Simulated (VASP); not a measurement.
Crystal: Ge.

```
CELL_PARAMETERS angstrom
0.00000 2.81090 2.81090
2.81090 0.00000 2.81090
2.81090 2.81090 0.00000
ATOMIC_POSITIONS crystal
Ge 0.00000 0.00000 0.00000
Ge 0.25000 0.25000 0.25000
```

Base run:

| Quantity | Value |
| --- | --- |
| Program | VASP 6.6.1 |
| Functional | LDA |
| Potentials or basis | VASP PAW LDA potentials, release 64 (Ge_d) |
| Cutoff | 500 eV |
| k mesh | 8 × 8 × 8 |
| Occupations | gaussian, width 0.01 eV |
| Spin | no spin polarisation |

Its results: band gap on the k mesh 0.03 eV; pressure 0.0 GPa.

Task: The run is repeated on the same cell with these changes: functional from LDA to r2SCAN; potentials or basis from VASP PAW LDA potentials, release 64 (Ge_d) to VASP PAW PBE potentials, release 64 (Ge_d); cutoff from 500 eV to 550 eV. What comes out?

Result: Band gap on the k mesh 0.51 eV (least direct gap 0.59 eV); pressure 2.2 GPa.

Caveats: the PAW data sets were made with another functional, which shifts forces and pressure a little (at least some runs).

A k mesh can miss the band edges.

Wall times with 2 atoms in the input: LDA single point, 24 s; r2SCAN single point, 2.4 min. They ran on one MPI rank of Intel Xeon (Emerald Rapids). Launch command: `mpirun -np 1 vasp_std > vasp.out`. This isn't a like-for-like benchmark. The hosts were shared with other jobs, which can slow a run.
